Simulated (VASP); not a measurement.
Wanted: the native input for a VASP 6.6.1 run.

| Item | Value |
| --- | --- |
| Task | single point |
| Functional | PBE |
| Potentials or basis | VASP PAW PBE potentials, release 64 (Sn_d, H) |
| Cutoff | 520 eV |
| k mesh | 6 × 6 × 6 |
| Occupations | gaussian, width 0.1 eV |
| Spin | no spin polarisation |
| Dipole correction | no |
| Further INCAR settings | ALGO = Normal; EDIFF = 1e-07; NBANDS = 15 |

The structure of SnH2 lies in POSCAR:

```
SnH2
1.0
    1.5526972443      0.8964501720      4.6895428777
   -1.5526972443      0.8964501720      4.6895428777
    0.0000000000     -1.7929003439      4.6895428777
Sn H
1 2
Direct
    0.0000000000      0.0000000000      0.0000000000
    0.7500000000      0.7500000000      0.7500000000
    0.2500000000      0.2500000000      0.2500000000
```

One way to write it, as run:

INCAR

```
  PREC = Accurate
  ENCUT = 520
  EDIFF = 1E-7
  ISMEAR = 0
  SIGMA = 0.1
  LREAL = False
  LASPH = True
  NELM = 60
  ALGO = Normal
  ISIF = 2
  LWAVE = False
  LCHARG = False
  GGA = PE
  NBANDS = 15
```

KPOINTS

```
Automatic mesh
0
Gamma
  6 6 6
```

Potentials or basis: VASP PAW PBE potentials, release 64 (Sn_d, H).

Launch:

```console
$ cat potpaw_PBE.64/Sn_d/POTCAR potpaw_PBE.64/H/POTCAR > POTCAR
$ mpirun -np 1 vasp_std > vasp.out
```

It gave:

- Pressure: 13.5 GPa
- Largest force: 0.233 eV/Å
- Band gap on the k mesh: zero (bands 8 and 9 overlap by 4.53 eV)

Caveat: the k points lie up to 0.40 Å⁻¹ apart, too coarse for converged energies and pressures of a metal; spin-orbit coupling is left out, which moves the levels of the heavy elements.

It took 48 s on 1 thread of Intel Xeon 8481C, on a shared host, peak memory 0.23 GiB.
